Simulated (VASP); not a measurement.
# TaNb2N3 (P-6m2) in VASP: single point with PBE

Aim: the single point of TaNb2N3 with PBE.

All numbers are computed with VASP 6.6.1; they aren't measurements. Logs are shortened: lines on timing, memory, paths and dates and some standing lists are left out, and cuts for length are marked.

## Step 1: The cell of the first run

It takes space group P-6m2 (No. 187, hexagonal). The conventional cell has a = 3.873 Å, b = 3.873 Å, c = 6.240 Å, α = 90.00°, β = 90.00°, γ = 120.00°. Ta (site symmetry -6m2) has 3 Nb at 2.24 Å and 5 N at 2.24 to 3.12 Å within 3.2 Å. Nb (site symmetry -6m2) has 3 Ta at 2.24 Å and 3 N at 2.24 Å and 2 Nb at 3.12 Å within 3.2 Å. Nb (site symmetry -6m2) has 6 N at 2.24 Å and 2 Nb at 3.12 Å within 3.2 Å. N (site symmetry -6m2) has 3 Nb at 2.24 Å and 3 N at 2.24 Å and 2 Ta at 3.12 Å within 3.2 Å. Within 3.2 Å of N (site symmetry -6m2) lie 3 Ta at 2.24 Å and 3 Nb at 2.24 Å and 2 N at 3.12 Å. N (site symmetry -6m2) has 5 N at 2.24 to 3.12 Å and 3 Nb at 2.24 Å within 3.2 Å.

The cell was generated, and may not be a known phase.

## Step 2: Single point, PBE

File INCAR:

```
ALGO = Normal
EDIFF = 1E-7
ENCUT = 520
GGA = PE
ISIF = 2
ISMEAR = 0
LASPH = T
LCHARG = F
LREAL = F
LWAVE = F
NBANDS = 35
NELM = 80
PREC = Accurate
SIGMA = 0.1
```

File KPOINTS:

```
k-points
0
Gamma
  6 6 4
```

File POSCAR:

```
TaNb2N3
1.0
    3.8729887300      0.0000000000      0.0000000000
   -1.9364943600      3.3541066300      0.0000000000
    0.0000000000      0.0000000000      6.2395626500
Ta Nb N
1 2 3
Direct
    0.0000000000      0.0000000000      0.5000000000
    0.6666666700      0.3333333300      0.5000000000
    0.6666666700      0.3333333300      0.0000000000
    0.0000000000      0.0000000000      0.0000000000
    0.3333333300      0.6666666700      0.5000000000
    0.3333333300      0.6666666700      0.0000000000
```

Potentials or basis: VASP PAW PBE potentials, release 64 (Ta_pv, Nb_sv, N).

Run with:

```sh
> cat potpaw_PBE.64/Ta_pv/POTCAR potpaw_PBE.64/Nb_sv/POTCAR potpaw_PBE.64/N/POTCAR > POTCAR
> mpirun -np 1 vasp_std > vasp.out
```

OUTCAR:

```text
EDIFF = 1E-7
   ENCUT = 520
   GGA = PE
   ISIF = 2
   ISMEAR = 0
   LASPH = T
   LREAL = F
   NELM = 80
   PREC = Accurate

 ion  position               nearest neighbor table
   1  0.000  0.000  0.500-   2 2.24   5 2.24   5 2.24   2 2.24   2 2.24   5 2.24
   2  0.667  0.333  0.500-   1 2.24   5 2.24   5 2.24   1 2.24   1 2.24   5 2.24
   3  0.667  0.333  0.000-   4 2.24   6 2.24   6 2.24   4 2.24   4 2.24   6 2.24
   4  0.000  0.000  0.000-   3 2.24   3 2.24   3 2.24
   5  0.333  0.667  0.500-   1 2.24   2 2.24   2 2.24   1 2.24   1 2.24   2 2.24
   6  0.333  0.667  0.000-   3 2.24   3 2.24   3 2.24

  LATTYP: Found a hexagonal cell.
 ALAT       =     3.8729887300
 C/A-ratio  =     1.6110459092

  Lattice vectors:

 A1 = (   3.8729887300,   0.0000000000,   0.0000000000)
 A2 = (  -1.9364943600,   3.3541066300,   0.0000000000)
 A3 = (   0.0000000000,   0.0000000000,   6.2395626500)

Analysis of symmetry for initial positions (statically):
=====================================================================
 Subroutine PRICEL returns:
 Original cell was already a primitive cell.

 Routine SETGRP: Setting up the symmetry group for a
 hexagonal supercell.

 Subroutine GETGRP returns: Found 12 space group operations
 (whereof 12 operations were pure point group operations)
 out of a pool of 24 trial point group operations.

The static configuration has the point symmetry D_3h.

Analysis of symmetry for dynamics (positions and initial velocities):
=====================================================================
 Subroutine PRICEL returns:
 Original cell was already a primitive cell.

 Routine SETGRP: Setting up the symmetry group for a
 hexagonal supercell.

 Subroutine GETGRP returns: Found 12 space group operations
 (whereof 12 operations were pure point group operations)
 out of a pool of 24 trial point group operations.

The dynamic configuration has the point symmetry D_3h.

 Subroutine INISYM returns: Found 12 space group operations
 (whereof 12 operations are pure point group operations),
 and found     1 'primitive' translations

----------------------------------------------------------------------------------------

                                     Primitive cell

  volume of cell :      81.0545

  direct lattice vectors                    reciprocal lattice vectors
     3.872988730  0.000000000  0.000000000     0.258198531  0.149070991  0.000000000
    -1.936494360  3.354106630  0.000000000     0.000000000  0.298141982  0.000000000
     0.000000000  0.000000000  6.239562650     0.000000000  0.000000000  0.160267643

  length of vectors
     3.872988730  3.872988729  6.239562650     0.298141982  0.298141982  0.160267643

  position of ions in fractional coordinates (direct lattice)
     0.000000000  0.000000000  0.500000000
     0.666666670  0.333333330  0.500000000
     0.666666670  0.333333330  0.000000000
     0.000000000  0.000000000  0.000000000
     0.333333330  0.666666670  0.500000000
     0.333333330  0.666666670  0.000000000

  ion indices of the primitive-cell ions
   primitive index   ion index
                 1           1
                 2           2
                 3           3
                 4           4
                 5           5
                 6           6

----------------------------------------------------------------------------------------

 KPOINTS: k-points

Automatic generation of k-mesh.
 Grid dimensions read from file:
 generate k-points for:    6    6    4

 Generating k-lattice:

  Cartesian coordinates                     Fractional coordinates (reciprocal lattice)
     0.043033088  0.024845165  0.000000000     0.166666667  0.000000000  0.000000000
     0.000000000  0.049690330  0.000000000     0.000000000  0.166666667  0.000000000
     0.000000000  0.000000000  0.040066911     0.000000000  0.000000000  0.250000000

  Length of vectors
     0.049690330  0.049690330  0.040066911

  Shift w.r.t. Gamma in fractional coordinates (k-lattice)
     0.000000000  0.000000000  0.000000000

 Subroutine IBZKPT returns following result:
 ===========================================

 Found     21 irreducible k-points:

 Following reciprocal coordinates:
            Coordinates               Weight
  0.000000  0.000000  0.000000      1.000000
  0.166667  0.000000  0.000000      6.000000
  0.333333  0.000000  0.000000      6.000000
  0.500000  0.000000  0.000000      3.000000
  0.166667  0.166667  0.000000      6.000000
  0.333333  0.166667  0.000000     12.000000
[... 13 lines left out ...]
  0.333333  0.166667  0.500000     12.000000
  0.333333  0.333333  0.500000      2.000000
   k-points           NKPTS =     21   k-points in BZ     NKDIM =     21   number of bands    NBANDS=     35
   number of dos      NEDOS =    301   number of ions     NIONS =      6
   total plane-waves  NPLWV =  43200
   dimension x,y,z NGX =    30 NGY =   30 NGZ =   48
   dimension x,y,z NGXF=    60 NGYF=   60 NGZF=   96
   ions per type =               1   2   3
   NGX,Y,Z   is equivalent  to a cutoff of  12.88, 12.88, 12.79 a.u.
   NGXF,Y,Z  is equivalent  to a cutoff of  25.75, 25.75, 25.58 a.u.
 SYSTEM =  unknown system
   PREC   = accura    normal or accurate (medium, high low for compatibility)
   ISTART =      0    job   : 0-new  1-cont  2-samecut
   ICHARG =      2    charge: 1-file 2-atom 10-const
   ISPIN  =      1    spin polarized calculation?
   LNONCOLLINEAR =      F non collinear calculations
   LSORBIT =      F    spin-orbit coupling
   LASPH  =      T    aspherical Exc in radial PAW
   ENCUT  =  520.0 eV  38.22 Ry    6.18 a.u.   7.20  7.20 11.60*2*pi/ulx,y,z
   NELM   =     80;   NELMIN=  2; NELMDL= -5     # of ELM steps
   EDIFF  = 0.1E-06   stopping-criterion for ELM
   LREAL  =      F    real-space projection
   EDIFFG = 0.1E-05   stopping-criterion for IOM
   NSW    =      0    number of steps for IOM
   IBRION =     -1    ionic relax: 0-MD 1-quasi-New 2-CG
   NFREE  =      0    steps in history (QN), initial steepest desc. (CG)
   ISIF   =      2    stress and relaxation
   ISYM   =      2    0-nonsym 1-usesym 2-fastsym
   POTIM  = 0.5000    time-step for ionic-motion
   TEBEG  =    0.0;   TEEND  =   0.0 temperature during run
   PSTRESS=    0.0 pullay stress
   NELECT =      52.0000    total number of electrons
   NUPDOWN=      -1.0000    fix difference up-down
   EMIN   =  10.00;   EMAX   =-10.00  energy-range for DOS
   EFERMI =   0.00;   METHOD = LEGACY
   ISMEAR =     0;   SIGMA  =   0.10  broadening in eV -4-tet -1-fermi 0-gaus
   EFERMI_NEDOS =   21; number of points for ismear=-14 and -15
   IALGO  =     38    algorithm
   IMIX   =      4    mixing-type and parameters
     AMIX     =   0.40;   BMIX     =  1.00
     AMIX_MAG =   1.60;   BMIX_MAG =  1.00
  volume/ion in A,a.u.               =      13.51        91.16
  Fermi-wavevector in a.u.,A,eV,Ry     =   1.411942  2.668184 27.124306  1.993580
  Thomas-Fermi vector in A             =   2.533742
   LORBIT       =      0    0 simple, 1 ext, 2 COOP (PROOUT), +10 PAW based schemes
   GGA     = PE    functional components
   LHFCALC =     F    Hartree Fock is set to
   AEXX    =    0.0000 exact exchange contribution
   IVDW    =     0    specifies the selected vdW correction
   LEPSILON=     F    determine dielectric tensor
   LRPA    =     F    only Hartree local field effects (RPA)
 non-spin polarized calculation
 Gauss-broadening in eV      SIGMA  =   0.10
  energy-cutoff  :      520.00
  volume of cell :       81.05
 maximum number of plane-waves:      2202
 NGX is ok and might be reduce to    30

 number of electron      51.9999998 magnetization

 Free energy of the ion-electron system (eV)
  ---------------------------------------------------
  ext. energy  EPLUGINS =         0.00000000
  ---------------------------------------------------
  free energy    TOTEN  =       -47.44700993 eV

  energy without entropy =      -47.42048117  energy(sigma->0) =      -47.43374555

 E-fermi :   7.5893     XC(G=0): -11.8161

 val. band max:        7.5855181896   @ k =   0.1667   0.0000   0.5000
 cond. band min:       7.6618636231   @ k =   0.1667   0.0000   0.0000
 fundamental gap:      0.0763454335
 Fermi energy:         7.5892601459

 k-point     1 :       0.0000    0.0000    0.0000
  band No.  band energies     occupation
      1     -48.0141      2.00000
      2     -46.8690      2.00000
      3     -28.1697      2.00000
      4     -28.1697      2.00000
      5     -27.0430      2.00000
      6     -24.1705      2.00000
[... 27 lines left out ...]
     34      10.8311      0.00000
     35      12.6520      0.00000

 k-point     2 :       0.1667    0.0000    0.0000
  band No.  band energies     occupation
      1     -48.0126      2.00000
      2     -46.8842      2.00000
      3     -28.2308      2.00000
      4     -28.0540      2.00000
      5     -27.0263      2.00000
      6     -24.1693      2.00000
[... 27 lines left out ...]
     34      11.5286      0.00000
     35      12.6191      0.00000

 k-point     3 :       0.3333    0.0000    0.0000
  band No.  band energies     occupation
      1     -48.0096      2.00000
      2     -46.9143      2.00000
      3     -28.3468      2.00000
      4     -27.8148      2.00000
      5     -26.9922      2.00000
      6     -24.1668      2.00000
[... 27 lines left out ...]
     34      12.5661      0.00000
     35      12.5866      0.00000
[... 609 lines left out ...]
 k-point    20 :       0.3333    0.1667    0.5000
  band No.  band energies     occupation
      1     -48.0078      2.00000
      2     -46.9295      2.00000
      3     -28.4807      2.00000
      4     -27.5805      2.00000
      5     -26.9750      2.00000
      6     -24.1405      2.00000
[... 27 lines left out ...]
     34      10.5094      0.00000
     35      11.5955      0.00000

 k-point    21 :       0.3333    0.3333    0.5000
  band No.  band energies     occupation
      1     -48.0070      2.00000
      2     -46.9370      2.00000
      3     -28.5723      2.00000
      4     -27.4105      2.00000
      5     -26.9665      2.00000
      6     -24.1393      2.00000
[... 27 lines left out ...]
     34      10.1312      0.00000
     35      11.4805      0.00000

------------------------ aborting loop because EDIFF is reached ----------------------------------------

  FORCE on cell =-STRESS in cart. coord.  units (eV):
  Direction    XX          YY          ZZ          XY          YZ          ZX
  --------------------------------------------------------------------------------------
  -------------------------------------------------------------------------------------
  Total       14.7428223     14.7428223     -4.0832638      0.0000000      0.0000000      0.0000000
  in kB      291.4163833    291.4163835    -80.7124954      0.0000004      0.0000000      0.0000000
  external PRESSURE =     167.3734238 kB  Pullay stress =       0.0000000 kB

 VOLUME and BASIS-vectors are now :
 -----------------------------------------------------------------------------
  energy-cutoff  :      520.00
  volume of cell :       81.05
      direct lattice vectors                 reciprocal lattice vectors
     3.872988730  0.000000000  0.000000000     0.258198531  0.149070991  0.000000000
    -1.936494360  3.354106630  0.000000000     0.000000000  0.298141982  0.000000000
     0.000000000  0.000000000  6.239562650     0.000000000  0.000000000  0.160267643

 POSITION                                       TOTAL-FORCE (eV/Angst)
 -----------------------------------------------------------------------------------
      0.00000      0.00000      3.11978         0.000000     -0.000000      0.000000
      1.93649      1.11804      3.11978         0.000000     -0.000000      0.000000
      1.93649      1.11804      0.00000        -0.000000      0.000000      0.000000
      0.00000      0.00000      0.00000         0.000000     -0.000000      0.000000
     -0.00000      2.23607      3.11978         0.000000     -0.000000      0.000000
     -0.00000      2.23607      0.00000         0.000000     -0.000000      0.000000
 -----------------------------------------------------------------------------------
    total drift:                               -0.000048      0.000027      0.000000

  FREE ENERGIE OF THE ION-ELECTRON SYSTEM (eV)
  ---------------------------------------------------
  free  energy   TOTEN  =       -47.4470099254 eV

  energy  without entropy=      -47.4204811671  energy(sigma->0) =      -47.43374555
```

Wall time 39 s (1 thread of Intel Xeon 6975P-C (Granite Rapids), shared host); peak memory 0.22 GiB.

What came out:

| Quantity | Value |
| --- | --- |
| Free energy | -47.4470 eV |
| Pressure | 16.7 GPa |
| Band gap on the k mesh | zero (bands 26 and 27 overlap by 1.20 eV) |

Caveat: the stress differs along the axes, from -8 to 29 GPa; spin-orbit coupling is left out, which moves the levels of the heavy elements.

The gap in the log of VASP goes by the Fermi energy; the results here count the filled bands.